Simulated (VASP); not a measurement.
# Cs7CrSn8I24 (a cell with a defect) in VASP: further runs

Cs7CrSn8I24 (a cell with a defect) is run at these levels: PBEsol; tasks: single point.

Everything below comes from runs of VASP 6.6.1. Logs are shortened: lines on timing, memory, paths and dates and some standing lists are left out, and cuts for length are marked.

### 1 The cell of the first run

The cell holds a defect, 40 atoms: a = 12.314 Å, b = 12.314 Å, c = 12.314 Å, α = 90.00°, β = 90.00°, γ = 90.00°.

### 2 Single point, PBEsol, collinear spin, ferromagnetic start

File INCAR:

```
ALGO = Normal ; EDIFF = 1E-7
ENCUT = 520 ; GGA = PS
ISIF = 2 ; ISMEAR = -1
ISPIN = 2 ; ISYM = 0
LASPH = True ; LCHARG = False
LMAXMIX = 4 ; LORBIT = 11
LREAL = Auto ; LUSENCCL = False
LWAVE = False ; MAGMOM = 0 0 0 0 0 0 0 1 0 0 0 0 0 0 0 0 0 0 0 0 0 0 0 0 0 0 0 0 0 0 0 0 0 0 0 0 0 0 0 0
NBANDS = 208 ; NELECT = 353.0
NELM = 150 ; PREC = Accurate
SIGMA = 0.05
```

File KPOINTS:

```
Automatic mesh
0
Gamma
  1 1 1
  0.25 0.25 0.25
```

File POSCAR:

```
Cs7CrSn8I24
1.0
   12.3144620000      0.0000000000      0.0000000000
    0.0000000000     12.3144620000      0.0000000000
    0.0000000000      0.0000000000     12.3144620000
Cs Cr Sn I
7 1 8 24
Direct
    0.9983590000      0.9986850000      0.0039290000
    0.9752570000      0.9999660000      0.4976600000
    0.9754810000      0.5007820000      0.9942890000
    0.9312900000      0.5001100000      0.5000590000
    0.5577720000      0.9990290000      0.0006930000
    0.5342120000      0.9983710000      0.5029630000
    0.5347080000      0.4934220000      0.0025360000
    0.2896980000      0.5006380000      0.5014700000
    0.2584150000      0.2435790000      0.2436840000
    0.2593980000      0.2447790000      0.7561310000
    0.2593990000      0.7553770000      0.2450170000
    0.2597210000      0.7583420000      0.7580000000
    0.7585970000      0.2503800000      0.2507450000
    0.7583460000      0.2505060000      0.7482870000
    0.7578150000      0.7483780000      0.2504030000
    0.7578130000      0.7492040000      0.7490100000
    0.2227900000      0.2700850000      0.0008200000
    0.2885790000      0.2835200000      0.5019490000
    0.2236290000      0.7323950000      0.0003370000
    0.2822810000      0.7175490000      0.5007230000
    0.7763390000      0.2456590000      0.0004390000
    0.7363510000      0.2437830000      0.5002620000
    0.7755580000      0.7538560000      0.0000130000
    0.7418610000      0.7577820000      0.4996670000
    0.0048760000      0.2642440000      0.2735820000
    0.0045510000      0.2709360000      0.7250130000
    0.0051920000      0.7325420000      0.2703580000
    0.0038220000      0.7281730000      0.7291600000
    0.5016420000      0.2310290000      0.2212260000
    0.5026560000      0.2257370000      0.7774730000
    0.5031480000      0.7696660000      0.2245690000
    0.5025650000      0.7751240000      0.7730180000
    0.2322080000      0.0002330000      0.2730420000
    0.2235880000      0.0004400000      0.7304190000
    0.2797790000      0.5009050000      0.2844220000
    0.2821770000      0.5004880000      0.7184820000
    0.7691410000      0.0001810000      0.2485240000
    0.7755650000      0.0000830000      0.7520540000
    0.7444450000      0.4999850000      0.2404560000
    0.7412330000      0.4997360000      0.7595790000
```

Potentials or basis: VASP PAW PBE potentials, release 64 (Cs_sv, Cr_pv, Sn_d, I).

Launch:

```sh
$ cat potpaw_PBE.64/Cs_sv/POTCAR potpaw_PBE.64/Cr_pv/POTCAR potpaw_PBE.64/Sn_d/POTCAR potpaw_PBE.64/I/POTCAR > POTCAR
$ mpirun -np 1 vasp_std > vasp.out
```

OUTCAR:

```text
EDIFF = 1E-7
   ENCUT = 520
   GGA = PS
   ISIF = 2
   ISMEAR = -1
   ISPIN = 2
   ISYM = 0
   LASPH = True
   LORBIT = 11
   LREAL = Auto
   NELECT = 353.0
   NELM = 150
   PREC = Accurate

 ion  position               nearest neighbor table
   1  0.998  0.999  0.004-
   2  0.975  1.000  0.498-
   3  0.975  0.501  0.994-
   4  0.931  0.500  0.500-
   5  0.558  0.999  0.001-
   6  0.534  0.998  0.503-
   7  0.535  0.493  0.003-
   8  0.290  0.501  0.501-  20 2.67  18 2.67  36 2.67  35 2.68
   9  0.258  0.244  0.244-  29 3.01  33 3.04  17 3.04  25 3.15  35 3.22  18 3.24
  10  0.259  0.245  0.756-  30 3.02  34 3.06  17 3.06  26 3.18  18 3.19  36 3.20
  11  0.259  0.755  0.245-  31 3.02  33 3.05  19 3.06  27 3.16  35 3.18  20 3.20
  12  0.260  0.758  0.758-  32 3.00  34 3.03  19 3.03  28 3.19  20 3.22  36 3.22
  13  0.759  0.250  0.251-  25 3.05  39 3.08  37 3.08  22 3.09  21 3.09  29 3.19
  14  0.758  0.251  0.748-  26 3.06  22 3.07  40 3.08  38 3.09  21 3.11  30 3.18
  15  0.758  0.748  0.250-  27 3.06  39 3.07  24 3.08  23 3.09  37 3.10  31 3.16
  16  0.758  0.749  0.749-  28 3.05  24 3.08  40 3.08  38 3.10  23 3.10  32 3.17
  17  0.223  0.270  0.001-   9 3.04  10 3.06
  18  0.289  0.284  0.502-   8 2.67  10 3.19   9 3.24
  19  0.224  0.732  0.000-  12 3.03  11 3.06
  20  0.282  0.718  0.501-   8 2.67  11 3.20  12 3.22
  21  0.776  0.246  0.000-  13 3.09  14 3.11
  22  0.736  0.244  0.500-  14 3.07  13 3.09
  23  0.776  0.754  0.000-  15 3.09  16 3.10
  24  0.742  0.758  0.500-  15 3.08  16 3.08
  25  0.005  0.264  0.274-  13 3.05   9 3.15
  26  0.005  0.271  0.725-  14 3.06  10 3.18
  27  0.005  0.733  0.270-  15 3.06  11 3.16
  28  0.004  0.728  0.729-  16 3.05  12 3.19
  29  0.502  0.231  0.221-   9 3.01  13 3.19
  30  0.503  0.226  0.777-  10 3.02  14 3.18
  31  0.503  0.770  0.225-  11 3.02  15 3.16
  32  0.503  0.775  0.773-  12 3.00  16 3.17
  33  0.232  0.000  0.273-   9 3.04  11 3.05
  34  0.224  0.000  0.730-  12 3.03  10 3.06
  35  0.280  0.501  0.284-   8 2.68  11 3.18   9 3.22
  36  0.282  0.500  0.718-   8 2.67  10 3.20  12 3.22
  37  0.769  0.000  0.249-  13 3.08  15 3.10
  38  0.776  0.000  0.752-  14 3.09  16 3.10
  39  0.744  0.500  0.240-  15 3.07  13 3.08
  40  0.741  0.500  0.760-  14 3.08  16 3.08

IMPORTANT INFORMATION: All symmetrisations will be switched off!
NOSYMM: (Re-)initialisation of all symmetry stuff for point group C_1.

----------------------------------------------------------------------------------------

                                     Primitive cell

  volume of cell :    1867.4386

  direct lattice vectors                    reciprocal lattice vectors
    12.314462000  0.000000000  0.000000000     0.081205334  0.000000000  0.000000000
     0.000000000 12.314462000  0.000000000     0.000000000  0.081205334  0.000000000
     0.000000000  0.000000000 12.314462000     0.000000000  0.000000000  0.081205334

  length of vectors
    12.314462000 12.314462000 12.314462000     0.081205334  0.081205334  0.081205334

  position of ions in fractional coordinates (direct lattice)
     0.998359000  0.998685000  0.003929000
     0.975257000  0.999966000  0.497660000
     0.975481000  0.500782000  0.994289000
     0.931290000  0.500110000  0.500059000
     0.557772000  0.999029000  0.000693000
     0.534212000  0.998371000  0.502963000
[... 32 lines left out ...]
     0.744445000  0.499985000  0.240456000
     0.741233000  0.499736000  0.759579000

  ion indices of the primitive-cell ions
   primitive index   ion index
                 1           1
                 2           2
                 3           3
                 4           4
                 5           5
                 6           6
[... 32 lines left out ...]
                39          39
                40          40

----------------------------------------------------------------------------------------

 KPOINTS: Automatic mesh

Automatic generation of k-mesh.
 Grid dimensions read from file:
 generate k-points for:    1    1    1

 Generating k-lattice:

[... 47 lines left out ...]
  ---------------------------------------------------
  free energy    TOTEN  =      -130.93377870 eV

  energy without entropy =     -130.85745711  energy(sigma->0) =     -130.89561790

 E-fermi :   1.6955     XC(G=0):  -7.6518

 val. band max:        1.6614655086   @ k =   0.2500   0.2500   0.2500
 cond. band min:       1.7209738552   @ k =  -0.2500   0.2500   0.2500
 fundamental gap:      0.0595083466
 Fermi energy:         1.6954919969

 spin component 1

 k-point     1 :       0.2500    0.2500    0.2500
  band No.  band energies     occupation
      1     -41.9126      1.00000
      2     -41.9106      1.00000
      3     -41.6779      1.00000
      4     -19.3971      1.00000
      5     -19.3941      1.00000
      6     -19.3923      1.00000
[... 753 lines left out ...]
    187       4.2798      0.00000
    188       4.3319      0.00000
 Fermi energy:         1.6954919969

 spin component 2

 k-point     1 :       0.2500    0.2500    0.2500
  band No.  band energies     occupation
      1     -38.5794      1.00000
      2     -38.5729      1.00000
      3     -37.7362      1.00000
      4     -19.4002      1.00000
      5     -19.3974      1.00000
      6     -19.3955      1.00000
[... 753 lines left out ...]
    187       4.3817      0.00000
    188       4.3919      0.00000
 [bands above 188 left out]

------------------------ aborting loop because EDIFF is reached ----------------------------------------

  FORCE on cell =-STRESS in cart. coord.  units (eV):
  Direction    XX          YY          ZZ          XY          YZ          ZX
  --------------------------------------------------------------------------------------
  -------------------------------------------------------------------------------------
  Total      -20.1592550    -19.8053151    -20.2227647     -0.0708075      0.0587165      0.0766527
  in kB      -17.2957234    -16.9920591    -17.3502119     -0.0607496      0.0503761      0.0657645
  external PRESSURE =     -17.2126648 kB  Pullay stress =       0.0000000 kB

 VOLUME and BASIS-vectors are now :
 -----------------------------------------------------------------------------
  energy-cutoff  :      520.00
  volume of cell :     1867.44
      direct lattice vectors                 reciprocal lattice vectors
    12.314462000  0.000000000  0.000000000     0.081205334  0.000000000  0.000000000
     0.000000000 12.314462000  0.000000000     0.000000000  0.081205334  0.000000000
     0.000000000  0.000000000 12.314462000     0.000000000  0.000000000  0.081205334

 POSITION                                       TOTAL-FORCE (eV/Angst)
 -----------------------------------------------------------------------------------
     12.29425     12.29827      0.04838         0.003830     -0.001243      0.000058
     12.00977     12.31404      6.12842         0.003122      0.001591      0.003147
     12.01252      6.16686     12.24413         0.003619      0.000257      0.000799
     11.46834      6.15859      6.15796         0.005190     -0.002726     -0.003036
      6.86866     12.30250      0.00853        -0.011879      0.001350      0.001864
      6.57853     12.29440      6.19372        -0.013376     -0.001705     -0.002102
[... 32 lines left out ...]
      9.16744      6.15705      2.96109         0.008355     -0.005232      0.000075
      9.12789      6.15398      9.35381        -0.012040      0.009355     -0.005794
 -----------------------------------------------------------------------------------
    total drift:                                0.018979      0.026955      0.009280

  FREE ENERGIE OF THE ION-ELECTRON SYSTEM (eV)
  ---------------------------------------------------
  free  energy   TOTEN  =      -130.9337786967 eV

  energy  without entropy=     -130.8574571067  energy(sigma->0) =     -130.89561790

 total charge

# of ion       s       p       d       tot
------------------------------------------
    1        1.841   4.693   0.013   6.547
    2        1.841   4.691   0.016   6.549
    3        1.841   4.691   0.016   6.549
    4        1.842   4.688   0.021   6.552
    5        1.842   4.690   0.020   6.553
    6        1.841   4.693   0.014   6.548
[... 32 lines left out ...]
   39        1.509   2.760   0.012   4.282
   40        1.509   2.759   0.012   4.281
--------------------------------------------------
tot         60.286 110.394  84.486 255.165

 magnetization (x)

# of ion       s       p       d       tot
------------------------------------------
    1        0.000  -0.000  -0.000   0.000
    2        0.000   0.000   0.000   0.000
    3        0.000  -0.000   0.000   0.000
    4        0.000   0.001   0.000   0.001
    5        0.000   0.000  -0.000   0.000
    6        0.000   0.000   0.000   0.000
[... 32 lines left out ...]
   39       -0.000   0.000  -0.000   0.000
   40       -0.000   0.000  -0.000  -0.000
--------------------------------------------------
tot         -0.011  -0.204   3.522   3.307
```

Wall time 8.6 min (1 × NVIDIA H100 80GB with 1 thread of AMD EPYC 7R13 (Zen 3), shared host); peak memory 3.5 GiB.

Results:

| Item | Value |
| --- | --- |
| Free energy | -130.9338 eV |
| Largest force | 0.064 eV/Å |
| Net moment | 3.64 μB per cell |
| Site moments | Cs +0.00; Cr +3.59; Sn -0.01; I -0.01, -0.04, +0.00, -0.00 (each value once) μB |
| Valence electrons inside the program's atomic spheres | Cs 6.55; Cr 10.52; Sn 12.02, 12.01 (each value once); I 4.27, 4.28 (each value once) |

Forces in eV/Å, atoms in the order of the input:
```
Cs   0.004 -0.001  0.000
Cs   0.003  0.002  0.003
Cs   0.004  0.000  0.001
Cs   0.005 -0.003 -0.003
Cs  -0.012  0.001  0.002
Cs  -0.013 -0.002 -0.002
Cs  -0.011 -0.004 -0.003
Cr   0.014 -0.003  0.001
Sn   0.000  0.011  0.012
Sn  -0.018 -0.016  0.034
Sn  -0.004  0.028 -0.014
Sn  -0.059 -0.020 -0.016
Sn  -0.016  0.003 -0.002
Sn   0.015  0.017  0.013
Sn   0.011  0.012  0.007
Sn   0.044 -0.012 -0.004
I   -0.003 -0.001 -0.006
I   -0.004 -0.012 -0.056
I    0.011 -0.001  0.017
I    0.003  0.016  0.012
I    0.004  0.005 -0.016
I    0.006 -0.001 -0.006
I   -0.009  0.002 -0.010
I   -0.012 -0.004  0.007
I   -0.035  0.009  0.007
I   -0.010  0.001  0.006
I   -0.016  0.007  0.007
I    0.002  0.001  0.002
I    0.048 -0.003  0.001
I    0.012  0.003 -0.001
I    0.020  0.002  0.003
I    0.012  0.004  0.002
I   -0.004 -0.013 -0.001
I    0.013  0.016 -0.003
I   -0.006 -0.047 -0.009
I    0.005  0.019  0.013
I    0.007 -0.013  0.005
I   -0.008 -0.009  0.002
I    0.008 -0.005  0.000
I   -0.012  0.009 -0.006
```

Levels at points of the mesh, in eV from the Fermi level:
Spin up:
```csv
k point,band 175,band 176,band 177,band 178,band 179,band 180,band 181,band 182
"(0.25, 0.25, 0.25)",-0.33,-0.28,-0.24,-0.20,0.03,1.19,2.01,2.06
```
Spin down:
```csv
k point,band 172,band 173,band 174,band 175,band 176,band 177,band 178,band 179
"(0.25, 0.25, 0.25)",-0.45,-0.30,-0.27,-0.03,1.85,2.05,2.11,2.24
```

Caveat: the cell carries a net charge on a neutralising background, which shifts energy and pressure; the cell is charged against a uniform background, so pressure and absolute levels hang on convention; the PAW data sets were made with another functional, which shifts forces and pressure a little; spin-orbit coupling is left out, which moves the levels of the heavy elements.

### 3 Single point, PBEsol, collinear spin, ferromagnetic start

File INCAR:

```
  PREC = Accurate
  ENCUT = 520
  EDIFF = 1E-6
  ISMEAR = -1
  SIGMA = 0.05
  LREAL = Auto
  LASPH = T
  NELM = 150
  ALGO = Normal
  ISIF = 2
  LWAVE = F
  LCHARG = F
  ISPIN = 2
  MAGMOM = 0 0 0 0 0 0 0 5 0 0 0 0 0 0 0 0 0 0 0 0 0 0 0 0 0 0 0 0 0 0 0 0 0 0 0 0 0 0 0 0
  LORBIT = 11
  LMAXMIX = 4
  GGA = PS
  NELECT = 353.0
  ISYM = 0
  NBANDS = 208
  LUSENCCL = F
```

KPOINTS is that of step 2.

File POSCAR:

```
Cs7CrSn8I24
1.0
   12.3144620000      0.0000000000      0.0000000000
    0.0000000000     12.3144620000      0.0000000000
    0.0000000000      0.0000000000     12.3144620000
Cs Cr Sn I
7 1 8 24
Direct
    0.9983770000      0.9994340000      0.0043130000
    0.9751860000      0.0000330000      0.4972420000
    0.9753750000      0.5003600000      0.9941670000
    0.9306970000      0.5005360000      0.5012320000
    0.5569910000      0.9990020000      0.0005620000
    0.5340660000      0.9991290000      0.5032750000
    0.5340730000      0.4933580000      0.0032530000
    0.2896100000      0.5006520000      0.5015980000
    0.2571520000      0.2436500000      0.2439020000
    0.2583590000      0.2450230000      0.7556910000
    0.2577170000      0.7549500000      0.2453470000
    0.2591230000      0.7581430000      0.7579030000
    0.7574320000      0.2502210000      0.2502120000
    0.7574290000      0.2503210000      0.7482160000
    0.7563270000      0.7485000000      0.2497890000
    0.7573540000      0.7491060000      0.7486380000
    0.2240350000      0.2704920000      0.0007530000
    0.2885670000      0.2835530000      0.5020020000
    0.2231720000      0.7324730000      0.0003890000
    0.2830060000      0.7176660000      0.5010330000
    0.7764800000      0.2454950000      0.0001840000
    0.7373110000      0.2436040000      0.4999540000
    0.7768570000      0.7540830000      0.9998280000
    0.7415600000      0.7579620000      0.4994210000
    0.0052470000      0.2638230000      0.2732470000
    0.0050590000      0.2716620000      0.7253760000
    0.0056610000      0.7327580000      0.2715650000
    0.0040070000      0.7277840000      0.7285660000
    0.5022010000      0.2315080000      0.2217710000
    0.5032220000      0.2253490000      0.7766260000
    0.5036560000      0.7685420000      0.2237940000
    0.5028760000      0.7750620000      0.7734070000
    0.2334600000      0.0000590000      0.2729600000
    0.2236310000      0.0003500000      0.7307770000
    0.2798270000      0.5008780000      0.2846460000
    0.2830850000      0.5006840000      0.7186230000
    0.7691820000      0.0000300000      0.2483760000
    0.7763970000      0.0000100000      0.7518420000
    0.7454740000      0.4997980000      0.2400750000
    0.7410170000      0.4996350000      0.7599080000
```

Potentials or basis: VASP PAW PBE potentials, release 64 (Cs_sv, Cr_pv, Sn_d, I).

Launch:

```sh
$ cat potpaw_PBE.64/Cs_sv/POTCAR potpaw_PBE.64/Cr_pv/POTCAR potpaw_PBE.64/Sn_d/POTCAR potpaw_PBE.64/I/POTCAR > POTCAR
$ mpirun -np 1 vasp_std > vasp.out
```

It took 8 min on 1 × NVIDIA H100 80GB with 1 thread of AMD EPYC 7R13 (Zen 3), shared host; peak memory 3.5 GiB.

Results (log left out):

- Free energy: -130.9340 eV
- Largest force: 0.058 eV/Å
- Net moment: 3.65 μB per cell
- Site moments: Cs -0.00, +0.00 (each value once); Cr +3.59; Sn -0.01; I -0.01, -0.04, +0.00, -0.00 (each value once) μB
- Valence electrons inside the program's atomic spheres: Cs 6.55; Cr 10.52; Sn 12.01, 12.02 (each value once); I 4.27, 4.28 (each value once)

Forces in eV/Å, atoms in the order of the input:
```
Cs   0.007 -0.001  0.000
Cs   0.008  0.000  0.003
Cs   0.009  0.002  0.000
Cs   0.010 -0.004 -0.013
Cs  -0.005  0.002  0.004
Cs  -0.010 -0.002 -0.001
Cs  -0.007 -0.003 -0.002
Cr   0.023  0.007  0.006
Sn   0.018  0.014  0.013
Sn  -0.030 -0.016  0.032
Sn  -0.023  0.025 -0.020
Sn  -0.042 -0.014 -0.010
Sn  -0.028 -0.003  0.003
Sn   0.013  0.001  0.005
Sn   0.012  0.006  0.006
Sn   0.038 -0.004  0.001
I   -0.001  0.003 -0.003
I   -0.004 -0.012 -0.057
I    0.012 -0.001  0.022
I    0.006  0.012  0.005
I    0.004  0.004 -0.015
I    0.008 -0.001 -0.001
I   -0.011  0.004 -0.009
I   -0.009 -0.005  0.011
I   -0.033  0.008  0.004
I   -0.009 -0.006  0.009
I   -0.016  0.008 -0.004
I    0.007  0.002  0.003
I    0.041 -0.002  0.002
I    0.005  0.004 -0.003
I    0.010  0.002  0.004
I    0.005  0.003 -0.001
I   -0.002 -0.008  0.004
I    0.012  0.022 -0.004
I   -0.005 -0.048 -0.013
I    0.001  0.009  0.014
I    0.006 -0.011  0.004
I   -0.013 -0.007  0.004
I    0.004  0.000  0.001
I   -0.010  0.011 -0.004
```

Levels at points of the mesh, in eV from the Fermi level:
Spin up:
| k point | band 174 | band 175 | band 176 | band 177 | band 178 | band 179 | band 180 | band 181 | band 182 | band 183 |
| --- | --- | --- | --- | --- | --- | --- | --- | --- | --- | --- |
| (0.25, 0.25, 0.25) | -0.34 | -0.33 | -0.27 | -0.24 | -0.19 | 0.03 | 1.19 | 2.00 | 2.06 | 2.25 |
Spin down:
| k point | band 172 | band 173 | band 174 | band 175 | band 176 | band 177 | band 178 | band 179 |
| --- | --- | --- | --- | --- | --- | --- | --- | --- |
| (0.25, 0.25, 0.25) | -0.45 | -0.30 | -0.27 | -0.03 | 1.85 | 2.05 | 2.12 | 2.24 |

Caveat: the cell carries a net charge on a neutralising background, which shifts energy and pressure; the cell is charged against a uniform background, so pressure and absolute levels hang on convention; the PAW data sets were made with another functional, which shifts forces and pressure a little; spin-orbit coupling is left out, which moves the levels of the heavy elements.
